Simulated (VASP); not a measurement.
Here is a VASP 6.6.1 calculation.

File INCAR:

```
SYSTEM = BN
ALGO = Normal
EDIFF = 1E-6
ENCUT = 600
GGA = PE
GGA_COMPAT = .False.
ISIF = 2
ISMEAR = 0
LASPH = .True.
LCHARG = .True.
LELF = .True.
LREAL = .False.
LVHAR = .True.
LWAVE = .False.
NBANDS = 16
NELM = 120
PREC = Accurate
SIGMA = 0.01
```

File KPOINTS:

```
k-points
0
Gamma
  9 9 4
  0 0 0
```

File POSCAR:

```
BN
1.0
    2.4913353502      0.0000000000      0.0000000000
   -1.2456676751      2.1575597026      0.0000000000
    0.0000000000      0.0000000000      4.0010591828
B N
2 2
Direct
    0.0000000000      0.0000000000      0.0000000000
    0.0000000000      0.0000000000      0.5000000000
    0.3333333333      0.6666666667      0.2500000000
    0.6666666667      0.3333333333      0.7500000000
```

Potentials or basis: VASP PAW PBE potentials, release 64 (B, N).

Run with:

```console
$ cat potpaw_PBE.64/B/POTCAR potpaw_PBE.64/N/POTCAR > POTCAR
$ mpirun -np 1 vasp_std > vasp.out
```

(1) What does it give for the band gap on the k mesh?

(2) Estimate the pressure.

Answers

(1) 1.61 eV, indirect (least direct gap 5.38 eV).

(2) 4.3 GPa.

Timing: the PBE single point behind this (4 atoms in its input) took 5.9 s of wall time on one MPI rank of Intel Xeon 6975P-C (Granite Rapids). The host was shared, so the time is rough.
